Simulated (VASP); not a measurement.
Here is a VASP 6.6.1 calculation.

The input INCAR:

```
PREC = Accurate ; ENCUT = 400
EDIFF = 1E-6 ; ISMEAR = 0
SIGMA = 0.1 ; LREAL = False
LASPH = True ; NELM = 120
ALGO = Normal ; ISIF = 2
LWAVE = False ; LCHARG = False
GGA = PE ; ISYM = 0
NBANDS = 12 ; GGA_COMPAT = False
```

The input KPOINTS:

```
Automatic mesh
0
Gamma
  9 9 8
```

POSCAR

```
Zn
1.0
   -2.6697398445      4.6241250537      0.0000000000
   -5.3394796890      0.0000000000      0.0000000000
   -2.6697398445      1.5413750179      5.0286497429
Zn
1
Direct
    0.5000000000      0.5000000000      0.5000000000
```

Potentials or basis: VASP PAW PBE potentials, release 64 (Zn).

Command:

```sh
$ cat potpaw_PBE.64/Zn/POTCAR > POTCAR
$ mpirun -np 1 vasp_std > vasp.out
```

**Question.** Estimate the pressure.

**Answer.** -0.1 GPa.

**Question.** What does it give for the band gap on the k mesh?

**Answer.** 3.56 eV (least direct gap 3.79 eV).

Cost: the PBE single point behind this took 94 s of wall time on one MPI rank of virtual AMD Turin. The host was shared, so the time is rough.
